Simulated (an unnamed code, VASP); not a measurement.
**NiO: VASP beside the unnamed code**

INCAR

```
SYSTEM = NiO
PREC     = Accurate       ! precision mode
ENCUT    = 700            ! plane-wave cutoff, eV
EDIFF    = 1E-6           ! SCF threshold, eV
ISMEAR   = -1             ! smearing method
SIGMA    = 0.1            ! smearing width, eV
LREAL    = .FALSE.        ! projectors in reciprocal space
LASPH    = .TRUE.         ! aspherical terms in the spheres
NELM     = 200            ! most SCF steps
ALGO     = Normal         ! electronic algorithm
ISIF     = 2              ! what is computed and relaxed
LWAVE    = .FALSE.        ! write WAVECAR
LCHARG   = .FALSE.        ! write CHGCAR
ISPIN    = 2              ! spin polarisation
MAGMOM   = 2 0            ! initial moments
LORBIT   = 11             ! projections on sites
LMAXMIX  = 4              ! l up to which the mixer works
LDAU     = .TRUE.         ! DFT+U
LDAUTYPE = 2            
LDAUL    = 2 -1           ! shell
LDAUU    = 6.2 0          ! U, eV
LDAUJ    = 0 0          
LDAUPRINT= 1            
NBANDS   = 23             ! bands
GGA_COMPAT= .FALSE.
```

The input KPOINTS:

```
Automatic mesh
0
G
  8 8 8
  0 0 0
```

File POSCAR:

```
NiO
1.0
    0.0000000000      2.1004800000      2.1004800000
    2.1004800000      0.0000000000      2.1004800000
    2.1004800000      2.1004800000      0.0000000000
Ni O
1 1
Direct
    0.0000000000      0.0000000000      0.0000000000
    0.5000000000      0.5000000000      0.5000000000
```

Input for the unnamed code:

```yaml
crystal:
  lattice:
    - [0.0, 2.10048, 2.10048]
    - [2.10048, 0.0, 2.10048]
    - [2.10048, 2.10048, 0.0]
  atoms:
    - { symbol: Ni, position: [0.0, 0.0, 0.0], spin: 2.0 }
    - { symbol: O, position: [0.5, 0.5, 0.5] }
magnetization:
  spin_polarized: true
hamiltonian:
  xc: lda
  pseudopotentials: { kind: paw }
  hubbard: { sites: [{ species: Ni, l: d, u_eff: 6.2 }] }
basis:
  ecutwfc: 420
kpoints:
  mp_grid: { grid: [8, 8, 8] }
scf:
  occupations: { method: fermi_dirac, width: 0.1 }
  lower_state_search: "off"
  algorithm: direct_min
  max_iter: 150
output:
  forces: true
  stress: true
```

Alike in both runs: task single point; functional LDA; k mesh 8 × 8 × 8; occupations fermi-dirac, width 0.1 eV; collinear spin; Hubbard terms Ni d U = 6.2 eV.

|  | VASP | unnamed code |
| --- | --- | --- |
| version | VASP 6.6.1 | unnamed code |
| potentials or method | VASP PAW LDA potentials, release 64 (Ni_sv_GW, O) | PAW, plane waves, scalar-relativistic |
| plane-wave cutoff (eV) | 700 | 420 |
| valence electrons in the cell | 24 | 24 |

The unnamed code gave:

| Property | Result |
| --- | --- |
| pressure (GPa) | -8.8 |
| net moment per atom (μB) | 1.00 |
| size of the moment on the site where the two differ most (μB) | 1.69 |

Task: Estimate VASP's values.

Result: Pressure (GPa): -11.4; net moment per atom (μB): 1.00; size of the moment on the site where the two differ most (μB): 1.76.

LDA's correlation is that of Perdew and Zunger in VASP and of Perdew and Wang (1992) in the unnamed code. Site moments also hang on the region over which each program counts them. The programs project onto different local orbitals, so the same U acts differently, and such runs can settle in different states. The unnamed code's warnings: stability check not made.

How long it took:

- unnamed code: 2.2 s of wall time on 2 threads of an Intel Xeon 6975P-C (Granite Rapids), started by `dft run input.yaml --threads 2 --pin off --max-ram 5120MiB --backend cpu --events-out ev --progress --plain --runs-dir out`.

Each time is that of a single run on a shared host, so it is rough. A run may also have computed things that aren't shown. The unnamed code was a development build. These times show the scale of the cost.
